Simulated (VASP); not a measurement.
Input of a VASP 6.6.1 run:

Contents of INCAR:

```
SYSTEM = BAs
ALGO     = Normal         ! electronic algorithm
EDIFF    = 1E-6           ! SCF threshold, eV
ENCUT    = 560            ! plane-wave cutoff, eV
GGA      = PE             ! functional
GGA_COMPAT= .FALSE.      
ISIF     = 2              ! what is computed and relaxed
ISMEAR   = 0              ! smearing method
LASPH    = .TRUE.         ! aspherical terms in the spheres
LCHARG   = .FALSE.        ! write CHGCAR
LREAL    = .FALSE.        ! projectors in reciprocal space
LWAVE    = .FALSE.        ! write WAVECAR
NBANDS   = 26             ! bands
NELM     = 120            ! most SCF steps
PREC     = Accurate       ! precision mode
SIGMA    = 0.2            ! smearing width, eV
```

File KPOINTS:

```
k-points
0
G
  7 4 5
  0 0 0
```

Contents of POSCAR:

```
BAs
1.0
    2.8650027242      0.0000000000      0.0000000000
    0.0000000000      4.4629386776      0.0000000000
    0.0000000000      0.0000000000      4.1848466332
B As
2 2
Direct
    0.0000000000      0.5000000000      1.0003519644
    0.5000000000      0.0000000000     -0.0003519644
    0.0000000000      0.5000000000      0.5002763995
    0.5000000000      0.0000000000      0.4997236005
```

Potentials or basis: VASP PAW PBE potentials, release 64 (B, As_d).

Launch:

```bash
$ cat potpaw_PBE.64/B/POTCAR potpaw_PBE.64/As_d/POTCAR > POTCAR
$ mpirun -np 1 vasp_std > vasp.out
```

Question: Estimate the pressure.

Answer: -0.4 GPa.

Question: Estimate the band gap on the k mesh.

Answer: Zero (bands 18 and 19 overlap by 3.32 eV).

Question: Estimate the largest force.

Answer: 0.012 eV/Å.

Forces on the atoms (eV/Å):
```
B    0.000  0.000 -0.012
B    0.000  0.000  0.012
As   0.000  0.000  0.000
As   0.000  0.000  0.000
```

The PBE single point behind this (4 atoms in its input) took 37 s of wall time on one MPI rank of AMD EPYC 7R13 (Zen 3). The host was shared with other jobs.
